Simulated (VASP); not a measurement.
A run of VASP 6.6.1:

The input INCAR:

```
SYSTEM = ScPd
ALGO = Normal
EDIFF = 1E-6
ENCUT = 520
ISIF = 2
ISMEAR = -1
LASPH = .True.
LCHARG = .False.
LREAL = .False.
LWAVE = .False.
NBANDS = 18
NELM = 80
PREC = Accurate
SIGMA = 0.05
```

KPOINTS

```
k-points
0
Gamma
  9 9 9
  0 0 0
```

File POSCAR:

```
ScPd
1.0
    3.2830000000      0.0000000000      0.0000000000
    0.0000000000      3.2830000000      0.0000000000
    0.0000000000      0.0000000000      3.2830000000
Sc Pd
1 1
Direct
    0.4100000000      0.4100000000      0.4100000000
    0.0900000000      0.0900000000      0.0900000000
```

Potentials or basis: VASP PAW LDA potentials, release 64 (Sc_sv, Pd).

Command:

```sh
$ cat potpaw_LDA.64/Sc_sv/POTCAR potpaw_LDA.64/Pd/POTCAR > POTCAR
$ mpirun -np 1 vasp_std > vasp.out
```

Hardware: 1 thread of Intel(R) Xeon(R) Platinum 8259CL CPU @ 2.50GHz (Skylake/Cascade Lake) (shared host).

**Question.** Estimate the wall time of this run.

**Answer.** It took 22 s on 1 thread of Intel(R) Xeon(R) Platinum 8259CL CPU @ 2.50GHz (Skylake/Cascade Lake), on a shared host, peak memory 0.17 GiB. Counts: scf iterations 12, k points 85.
